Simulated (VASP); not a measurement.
# Ba7Ti8BiO24 (a cell with a defect) in VASP: further runs

Ba7Ti8BiO24 (a cell with a defect) is run at these levels: PBEsol; tasks: single point.

Program: VASP 6.6.1. These are calculated values, not measurements. Logs are shortened: lines on timing, memory, paths and dates and some standing lists are left out, and cuts for length are marked.

## 1. The cell of the first run

The cell holds a defect, 40 atoms: a = 7.940 Å, b = 7.940 Å, c = 7.940 Å, α = 90.00°, β = 90.00°, γ = 90.00°.

## 2. Single point, PBEsol

The input, INCAR:

```
PREC = Accurate
ENCUT = 520
EDIFF = 1E-6
ISMEAR = -1
SIGMA = 0.05
LREAL = Auto
LASPH = True
NELM = 120
ALGO = Normal
ISIF = 2
LWAVE = False
LCHARG = True
GGA = PS
LELF = True
LVHAR = True
NELECT = 322.0
ISYM = 0
NBANDS = 188
GGA_COMPAT = False
```

The input, KPOINTS:

```
Automatic mesh
0
Gamma
  1 1 1
  0.25 0.25 0.25
```

The input, POSCAR:

```
Ba7Ti8BiO24
1.0
    7.9404200000      0.0000000000      0.0000000000
    0.0000000000      7.9404200000      0.0000000000
    0.0000000000      0.0000000000      7.9404200000
Ba Bi Ti O
7 1 8 24
Direct
    0.0052430000      0.0055230000      0.0047620000
    0.0023110000      0.0025620000      0.5010460000
    0.0023440000      0.5019060000      0.0018610000
    0.0044170000      0.5016940000      0.5009670000
    0.5016220000      0.0025880000      0.0018620000
    0.5014090000      0.0046930000      0.5009650000
    0.5013850000      0.5016720000      0.0039940000
    0.5314520000      0.5318240000      0.5316730000
    0.2596410000      0.2599070000      0.2591460000
    0.2599270000      0.2601770000      0.7515970000
    0.2599500000      0.7524040000      0.2594510000
    0.2517920000      0.7573030000      0.7565080000
    0.7521200000      0.2602210000      0.2594400000
    0.7570270000      0.2520780000      0.7564990000
    0.7569110000      0.7571740000      0.2514730000
    0.7606330000      0.7608770000      0.7601870000
    0.2481680000      0.2484190000      0.9916610000
    0.2450130000      0.2452780000      0.4944530000
    0.2505290000      0.7467420000      0.9922140000
    0.2514490000      0.7431460000      0.4953600000
    0.7464600000      0.2507740000      0.9922230000
    0.7428950000      0.2516810000      0.4953520000
    0.7461170000      0.7464050000      0.9948840000
    0.7345540000      0.7348240000      0.4964190000
    0.9921750000      0.2483820000      0.2476520000
    0.9927480000      0.2508760000      0.7460070000
    0.9926680000      0.7467580000      0.2501950000
    0.9953760000      0.7463580000      0.7456140000
    0.4949610000      0.2452960000      0.2445280000
    0.4958480000      0.2517800000      0.7422960000
    0.4957930000      0.7432050000      0.2508600000
    0.4968560000      0.7348840000      0.7342380000
    0.2481290000      0.9924420000      0.2476440000
    0.2506400000      0.9930290000      0.7460150000
    0.2450500000      0.4952210000      0.2445560000
    0.2515110000      0.4961130000      0.7422900000
    0.7464790000      0.9929460000      0.2501910000
    0.7460780000      0.9956050000      0.7456140000
    0.7429540000      0.4960540000      0.2507970000
    0.7346350000      0.4971030000      0.7342420000
```

Potentials or basis: VASP PAW PBE potentials, release 64 (Ba_sv, Bi_d, Ti_sv, O).

On the command line:

```sh
> cat potpaw_PBE.64/Ba_sv/POTCAR potpaw_PBE.64/Bi_d/POTCAR potpaw_PBE.64/Ti_sv/POTCAR potpaw_PBE.64/O/POTCAR > POTCAR
> mpirun -np 1 vasp_std > vasp.out
```

OUTCAR:

```text
PREC = Accurate
   ENCUT = 520
   EDIFF = 1E-6
   ISMEAR = -1
   LREAL = Auto
   LASPH = True
   NELM = 120
   ISIF = 2
   GGA = PS
   NELECT = 322.0
   ISYM = 0

 ion  position               nearest neighbor table
   1  0.005  0.006  0.005-  25 2.73  33 2.73  17 2.73  21 2.83  19 2.83  26 2.83  34 2.83  37 2.83
                            27 2.83  23 2.91  28 2.91  38 2.91  16 3.36  12 3.41  14 3.41  15 3.41
   2  0.002  0.003  0.501-  18 2.73  26 2.77  34 2.77  25 2.80  33 2.80  28 2.81  38 2.81  27 2.85
                            37 2.85  22 2.86  20 2.86  24 3.01  15 3.39  16 3.41  11 3.44  13 3.44
   3  0.002  0.502  0.002-  35 2.73  19 2.77  27 2.77  17 2.80  25 2.81  28 2.81  23 2.81  26 2.85
                            21 2.85  39 2.86  36 2.86  40 3.01  14 3.39  16 3.41  13 3.44  10 3.44
   4  0.004  0.502  0.501-  36 2.74  20 2.74  28 2.75  27 2.79  26 2.79  18 2.79  35 2.79  24 2.83
                            40 2.83  25 2.85  22 2.87  39 2.87  13 3.37   9 3.39  10 3.43  11 3.43
   5  0.502  0.003  0.002-  29 2.73  21 2.77  37 2.77  33 2.80  17 2.80  23 2.81  38 2.81  34 2.85
                            19 2.85  31 2.86  30 2.86  32 3.01  12 3.39  16 3.41  11 3.44  10 3.44
   6  0.501  0.005  0.501-  30 2.74  22 2.74  38 2.75  34 2.79  37 2.79  18 2.79  29 2.79  24 2.83
                            32 2.83  33 2.85  20 2.87  31 2.87  11 3.37   9 3.39  10 3.43  13 3.43
   7  0.501  0.502  0.004-  39 2.74  31 2.74  23 2.75  19 2.79  21 2.79  35 2.79  29 2.79  32 2.83
                            40 2.83  17 2.85  36 2.87  30 2.87  10 3.37   9 3.39  11 3.43  13 3.43
   8  0.531  0.532  0.532-  32 2.29  40 2.29  24 2.30  36 2.80  30 2.80  20 2.80  22 2.80  31 2.81
                            39 2.81  16 3.15  12 3.37  14 3.37  15 3.37   7 3.77   6 3.77   4 3.77
   9  0.260  0.260  0.259-  18 1.88  35 1.88  29 1.88  33 2.13  25 2.13  17 2.13   7 3.39   6 3.39
                             4 3.39   2 3.47   3 3.47   5 3.47   1 3.50
  10  0.260  0.260  0.752-  30 1.88  36 1.88  17 1.91  18 2.05  34 2.12  26 2.12   7 3.37   6 3.43
                             4 3.43   5 3.44   3 3.44   1 3.50   2 3.51
  11  0.260  0.752  0.259-  31 1.88  20 1.88  33 1.91  35 2.05  19 2.12  27 2.12   6 3.37   7 3.43
                             4 3.43   2 3.44   5 3.44   1 3.50   3 3.51
[... 17 lines left out ...]
  24  0.735  0.735  0.496-  15 1.96  16 2.11   8 2.30   4 2.83   6 2.83   2 3.01
  25  0.992  0.248  0.248-  13 1.91   9 2.13   1 2.73   2 2.80   3 2.81   4 2.85
  26  0.993  0.251  0.746-  14 1.87  10 2.12   2 2.77   4 2.79   1 2.83   3 2.85
  27  0.993  0.747  0.250-  15 1.87  11 2.12   3 2.77   4 2.79   1 2.83   2 2.85
  28  0.995  0.746  0.746-  16 1.87  12 2.04   4 2.75   3 2.81   2 2.81   1 2.91
  29  0.495  0.245  0.245-   9 1.88  13 2.05   5 2.73   7 2.79   6 2.79
  30  0.496  0.252  0.742-  10 1.88  14 2.08   6 2.74   8 2.80   5 2.86   7 2.87
  31  0.496  0.743  0.251-  11 1.88  15 2.08   7 2.74   8 2.81   5 2.86   6 2.87
  32  0.497  0.735  0.734-  12 1.96  16 2.11   8 2.29   7 2.83   6 2.83   5 3.01
  33  0.248  0.992  0.248-  11 1.91   9 2.13   1 2.73   2 2.80   5 2.80   6 2.85
  34  0.251  0.993  0.746-  12 1.87  10 2.12   2 2.77   6 2.79   1 2.83   5 2.85
  35  0.245  0.495  0.245-   9 1.88  11 2.05   3 2.73   7 2.79   4 2.79
  36  0.252  0.496  0.742-  10 1.88  12 2.08   4 2.74   8 2.80   3 2.86   7 2.87
  37  0.746  0.993  0.250-  15 1.87  13 2.12   5 2.77   6 2.79   1 2.83   2 2.85
  38  0.746  0.996  0.746-  16 1.87  14 2.04   6 2.75   5 2.81   2 2.81   1 2.91
  39  0.743  0.496  0.251-  13 1.88  15 2.08   7 2.74   8 2.81   3 2.86   4 2.87
  40  0.735  0.497  0.734-  14 1.96  16 2.11   8 2.29   7 2.83   4 2.83   3 3.01

IMPORTANT INFORMATION: All symmetrisations will be switched off!
NOSYMM: (Re-)initialisation of all symmetry stuff for point group C_1.

----------------------------------------------------------------------------------------

                                     Primitive cell

  volume of cell :     500.6456

  direct lattice vectors                    reciprocal lattice vectors
     7.940420000  0.000000000  0.000000000     0.125937923  0.000000000  0.000000000
     0.000000000  7.940420000  0.000000000     0.000000000  0.125937923  0.000000000
     0.000000000  0.000000000  7.940420000     0.000000000  0.000000000  0.125937923

  length of vectors
     7.940420000  7.940420000  7.940420000     0.125937923  0.125937923  0.125937923

  position of ions in fractional coordinates (direct lattice)
     0.005243000  0.005523000  0.004762000
     0.002311000  0.002562000  0.501046000
     0.002344000  0.501906000  0.001861000
     0.004417000  0.501694000  0.500967000
     0.501622000  0.002588000  0.001862000
     0.501409000  0.004693000  0.500965000
[... 32 lines left out ...]
     0.742954000  0.496054000  0.250797000
     0.734635000  0.497103000  0.734242000

  ion indices of the primitive-cell ions
   primitive index   ion index
                 1           1
                 2           2
                 3           3
                 4           4
                 5           5
                 6           6
[... 32 lines left out ...]
                39          39
                40          40

----------------------------------------------------------------------------------------

 KPOINTS: Automatic mesh

Automatic generation of k-mesh.
 Grid dimensions read from file:
 generate k-points for:    1    1    1

 Generating k-lattice:

  Cartesian coordinates                     Fractional coordinates (reciprocal lattice)
     0.125937923  0.000000000  0.000000000     1.000000000  0.000000000  0.000000000
     0.000000000  0.125937923  0.000000000     0.000000000  1.000000000  0.000000000
     0.000000000  0.000000000  0.125937923     0.000000000  0.000000000  1.000000000

  Length of vectors
     0.125937923  0.125937923  0.125937923

  Shift w.r.t. Gamma in fractional coordinates (k-lattice)
     0.250000000  0.250000000  0.250000000

 Subroutine IBZKPT returns following result:
 ===========================================

 Found      4 irreducible k-points:

 Following reciprocal coordinates:
            Coordinates               Weight
  0.250000  0.250000  0.250000      2.000000
 -0.250000  0.250000  0.250000      2.000000
 -0.250000 -0.250000  0.250000      2.000000
  0.250000 -0.250000  0.250000      2.000000
   k-points           NKPTS =      4   k-points in BZ     NKDIM =      4   number of bands    NBANDS=    188
   number of dos      NEDOS =    301   number of ions     NIONS =     40
   total plane-waves  NPLWV = 216000
   dimension x,y,z NGX =    60 NGY =   60 NGZ =   60
   dimension x,y,z NGXF=   120 NGYF=  120 NGZF=  120
   ions per type =               7   1   8  24
   NGX,Y,Z   is equivalent  to a cutoff of  12.56, 12.56, 12.56 a.u.
   NGXF,Y,Z  is equivalent  to a cutoff of  25.12, 25.12, 25.12 a.u.
 SYSTEM =  unknown system
   PREC   = accura    normal or accurate (medium, high low for compatibility)
   ISTART =      0    job   : 0-new  1-cont  2-samecut
   ICHARG =      2    charge: 1-file 2-atom 10-const
   ISPIN  =      1    spin polarized calculation?
   LNONCOLLINEAR =      F non collinear calculations
   LSORBIT =      F    spin-orbit coupling
   LASPH  =      T    aspherical Exc in radial PAW
   ENCUT  =  520.0 eV  38.22 Ry    6.18 a.u.  14.76 14.76 14.76*2*pi/ulx,y,z
   NELM   =    120;   NELMIN=  2; NELMDL= -5     # of ELM steps
   EDIFF  = 0.1E-05   stopping-criterion for ELM
   LREAL  =      T    real-space projection
   EDIFFG = 0.1E-04   stopping-criterion for IOM
   NSW    =      0    number of steps for IOM
   IBRION =     -1    ionic relax: 0-MD 1-quasi-New 2-CG
   NFREE  =      0    steps in history (QN), initial steepest desc. (CG)
   ISIF   =      2    stress and relaxation
   ISYM   =      0    0-nonsym 1-usesym 2-fastsym
   POTIM  = 0.5000    time-step for ionic-motion
   TEBEG  =    0.0;   TEEND  =   0.0 temperature during run
   PSTRESS=    0.0 pullay stress
   NELECT =     322.0000    total number of electrons
   NUPDOWN=      -1.0000    fix difference up-down
   EMIN   =  10.00;   EMAX   =-10.00  energy-range for DOS
   EFERMI =   0.00;   METHOD = LEGACY
   ISMEAR =    -1;   SIGMA  =   0.05  broadening in eV -4-tet -1-fermi 0-gaus
   EFERMI_NEDOS =   21; number of points for ismear=-14 and -15
   IALGO  =     38    algorithm
   IMIX   =      4    mixing-type and parameters
     AMIX     =   0.40;   BMIX     =  1.00
     AMIX_MAG =   1.60;   BMIX_MAG =  1.00
  volume/ion in A,a.u.               =      12.52        84.46
  Fermi-wavevector in a.u.,A,eV,Ry     =   1.413134  2.670436 27.170119  1.996947
  Thomas-Fermi vector in A             =   2.534811
   LORBIT       =      0    0 simple, 1 ext, 2 COOP (PROOUT), +10 PAW based schemes
   GGA     = PS    functional components
   LHFCALC =     F    Hartree Fock is set to
   AEXX    =    0.0000 exact exchange contribution
   IVDW    =     0    specifies the selected vdW correction
   LEPSILON=     F    determine dielectric tensor
   LRPA    =     F    only Hartree local field effects (RPA)
 non-spin polarized calculation
  energy-cutoff  :      520.00
  volume of cell :      500.65
 maximum number of plane-waves:     13475
   NGX = 29   NGY = 29   NGZ = 29

 number of electron     321.9999997 magnetization

 Free energy of the ion-electron system (eV)
  ---------------------------------------------------
  ext. energy  EPLUGINS =         0.00000000
  ---------------------------------------------------
  free energy    TOTEN  =      -347.34392962 eV

  energy without entropy =     -347.12940969  energy(sigma->0) =     -347.23666966

 E-fermi :   3.7761     XC(G=0): -11.5763

 val. band max:        3.7617517104   @ k =  -0.2500   0.2500   0.2500
 cond. band min:       3.7860561418   @ k =   0.2500   0.2500   0.2500
 fundamental gap:      0.0243044314
 Fermi energy:         3.7760563588

 k-point     1 :       0.2500    0.2500    0.2500
  band No.  band energies     occupation
      1     -52.0744      2.00000
      2     -52.0460      2.00000
      3     -52.0460      2.00000
      4     -52.0451      2.00000
      5     -52.0044      2.00000
      6     -52.0026      2.00000
[... 693 lines left out ...]
    172       7.6197      0.00000
    173       7.6701      0.00000
 [bands above 173 left out]

------------------------ aborting loop because EDIFF is reached ----------------------------------------

  FORCE on cell =-STRESS in cart. coord.  units (eV):
  Direction    XX          YY          ZZ          XY          YZ          ZX
  --------------------------------------------------------------------------------------
  -------------------------------------------------------------------------------------
  Total      -16.5288788    -16.5015356    -16.4701213      0.9294666      0.9597735      0.9577752
  in kB      -52.8960880    -52.8085838    -52.7080509      2.9744997      3.0714886      3.0650935
  external PRESSURE =     -52.8042409 kB  Pullay stress =       0.0000000 kB

 VOLUME and BASIS-vectors are now :
 -----------------------------------------------------------------------------
  energy-cutoff  :      520.00
  volume of cell :      500.65
      direct lattice vectors                 reciprocal lattice vectors
     7.940420000  0.000000000  0.000000000     0.125937923  0.000000000  0.000000000
     0.000000000  7.940420000  0.000000000     0.000000000  0.125937923  0.000000000
     0.000000000  0.000000000  7.940420000     0.000000000  0.000000000  0.125937923

 POSITION                                       TOTAL-FORCE (eV/Angst)
 -----------------------------------------------------------------------------------
      0.04163      0.04385      0.03781        -0.076383     -0.076742     -0.074865
      0.01835      0.02034      3.97852        -0.057376     -0.056565     -0.082124
      0.01861      3.98534      0.01478        -0.058212     -0.088531     -0.058028
      0.03507      3.98366      3.97789        -0.037208     -0.022842     -0.022392
      3.98309      0.02055      0.01479        -0.086843     -0.057744     -0.058620
      3.98140      0.03726      3.97787        -0.020352     -0.037667     -0.022223
[... 32 lines left out ...]
      5.89937      3.93888      1.99143         0.024079      0.037410      0.053478
      5.83331      3.94721      5.83019        -0.005276      0.067147     -0.004924
 -----------------------------------------------------------------------------------
    total drift:                                0.005469      0.020036     -0.000839

  FREE ENERGIE OF THE ION-ELECTRON SYSTEM (eV)
  ---------------------------------------------------
  free  energy   TOTEN  =      -347.3439296238 eV

  energy  without entropy=     -347.1294096873  energy(sigma->0) =     -347.23666966
```

Wall time 33 min (1 thread of Intel Xeon 8259CL, shared host); peak memory 0.65 GiB.

What came out:

- Free energy: -347.3439 eV
- Largest force: 0.240 eV/Å

Forces in eV/Å, atoms in the order of the input:
```
Ba  -0.076 -0.077 -0.075
Ba  -0.057 -0.057 -0.082
Ba  -0.058 -0.089 -0.058
Ba  -0.037 -0.023 -0.022
Ba  -0.087 -0.058 -0.059
Ba  -0.020 -0.038 -0.022
Ba  -0.019 -0.021 -0.035
Bi  -0.022 -0.018 -0.027
Ti  -0.140 -0.135 -0.141
Ti  -0.091 -0.088 -0.037
Ti  -0.091 -0.038 -0.089
Ti  -0.129 -0.073 -0.078
Ti  -0.038 -0.093 -0.095
Ti  -0.073 -0.126 -0.075
Ti  -0.077 -0.074 -0.127
Ti  -0.044 -0.049 -0.039
O    0.049  0.049  0.069
O    0.086  0.086  0.055
O    0.017  0.038  0.072
O    0.054  0.022  0.036
O    0.039  0.017  0.071
O    0.023  0.054  0.036
O    0.034  0.031  0.068
O   -0.006 -0.006  0.066
O    0.071  0.049  0.048
O    0.068  0.017  0.039
O    0.073  0.037  0.016
O    0.068  0.033  0.034
O    0.053  0.085  0.088
O    0.033  0.053  0.023
O    0.037  0.023  0.052
O    0.066 -0.005 -0.005
O    0.048  0.072  0.049
O    0.014  0.068  0.039
O    0.084  0.055  0.086
O    0.054  0.033  0.024
O    0.039  0.070  0.015
O    0.035  0.069  0.033
O    0.024  0.037  0.053
O   -0.005  0.067 -0.005
```

Caveat: the cell carries a net charge on a neutralising background, which shifts energy and pressure; the cell is charged against a uniform background, so pressure and absolute levels hang on convention; the PAW data sets were made with another functional, which shifts forces and pressure a little; spin-orbit coupling is left out, which moves the levels of the heavy elements.

[end of part 1 of 2]
